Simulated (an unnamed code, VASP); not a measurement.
**Two plane-wave programs on Zn**

```
CELL_PARAMETERS angstrom
-1.59358 1.77662 1.74602
1.50392 -1.50664 1.38638
1.54411 1.45717 -1.47605
ATOMIC_POSITIONS crystal
Zn 0.00000 0.00000 0.00000
```

Alike in both runs: task relaxation of cell and atoms; functional LDA; k mesh 11 × 12 × 12; occupations fermi-dirac, width 0.05 eV; no spin polarisation.

```csv
,VASP,unnamed code
version,VASP 6.6.1,unnamed code
potentials or method,"VASP PAW LDA potentials, release 64 (Zn)",unnamed-code PAW
plane-wave cutoff (eV),600,420
valence electrons in the cell,12,12
```

VASP gave:

* gap on the k mesh at the Fermi level, each at its own relaxed structure (eV): none
* relaxed volume (Å³/atom): 13.91
* relaxed length of the cell vector where the two differ most in proportion (Å): 2.647

Problem. Estimate the unnamed code's values.

Solution. gap on the k mesh at the Fermi level, each at its own relaxed structure (eV): none; relaxed volume (Å³/atom): 13.97; relaxed length of the cell vector where the two differ most in proportion (Å): 2.782.

LDA's correlation is that of Perdew and Zunger in VASP and of Perdew and Wang (1992) in the unnamed code. A gap of «none» marks a metal or a gap that the smearing closes.

Noted on the unnamed code's run: the plane-wave basis is chosen anew once the cell has moved, so the energies of steps on either side of that aren't comparable.

Cost of the runs:

|  | VASP | unnamed code |
| --- | --- | --- |
| wall time | not given | 108 s |
| run on | 1 core | 2 threads |
| processor | Intel Xeon Platinum 8259CL (Skylake/Cascade Lake) | Intel Xeon at 2.7 GHz |
| launch command | `mpirun -np 1 vasp_std > vasp.out` | `dft run input.yaml --threads 2 --pin off --max-ram 5632MiB --backend cpu --events-out ev --progress --plain --runs-dir out` |

Each run was timed once on a shared host, so it is rough. The unnamed code's time covers its whole relaxation, of 14 steps. The unnamed code was a development build.
